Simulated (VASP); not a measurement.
Set up this calculation in VASP 6.6.1, as the native input.

```
Task                   : relaxation of cell and atoms
Functional             : PBE
Potentials or basis    : VASP PAW PBE potentials, release 64 (Si, S)
Cutoff                 : 600 eV
k mesh                 : 12 × 12 × 8
Occupations            : gaussian, width 0.1 eV
Spin                   : no spin polarisation
Dipole correction      : no
Further INCAR settings : ALGO = Normal; EDIFF = 1e-06; IBRION = 2; EDIFFG = -0.01; NSW = 100; ISIF = 3
```

The structure of Si5S lies in POSCAR:

```
Si5S
1.0
    4.5996043706      0.0000000000      0.0000000000
   -2.2998021853      3.9833742323      0.0000000000
    0.0000000000      0.0000000000      4.9694301017
Si S
5 1
Direct
    0.3333333333      0.6666666667      0.5000000000
    0.6666666667      0.3333333333      0.5000000000
    0.3333333333      0.6666666667      0.0000000000
    0.6666666667      0.3333333333      0.0000000000
    0.0000000000      0.0000000000      0.0000000000
    0.0000000000      0.0000000000      0.5000000000
```

The cell was generated, and may not be a known phase.

One way to write it, as run:

INCAR

```
SYSTEM = Si5S
PREC = Accurate
ENCUT = 600
EDIFF = 1E-6
ISMEAR = 0
SIGMA = 0.1
LREAL = .False.
LASPH = .True.
NELM = 60
ALGO = Normal
ISIF = 3
LWAVE = .False.
LCHARG = .False.
GGA = PE
IBRION = 2
NSW = 100
EDIFFG = -0.01
```

KPOINTS

```
regular mesh
0
Gamma
  12 12 8
  0 0 0
```

Potentials or basis: VASP PAW PBE potentials, release 64 (Si, S).

Launch:

```sh
$ cat potpaw_PBE.64/Si/POTCAR potpaw_PBE.64/S/POTCAR > POTCAR
$ mpirun -np 1 vasp_std > vasp.out
```

Results of the run:

```yaml
Relaxed_volume: 15.31 Å³/atom
Relaxed_cell: a = 4.652 Å, b = 4.652 Å, c = 4.903 Å, α = 90.00°, β = 90.00°, γ = 120.00°
Space_group_after_relaxing_to_0.1_Å: P6/mmm (No. 191)
Energy_gained_by_relaxing: 4.8 meV/atom
Ionic_steps: 5
Pressure_after_relaxing: 0.1 GPa
Band_gap_on_the_k_mesh: zero (bands 13 and 14 overlap by 4.25 eV)
```

Run time: 2.5 min on 1 thread of Intel(R) Xeon(R) 6975P-C (Granite Rapids) (shared host), peak memory 0.33 GiB.
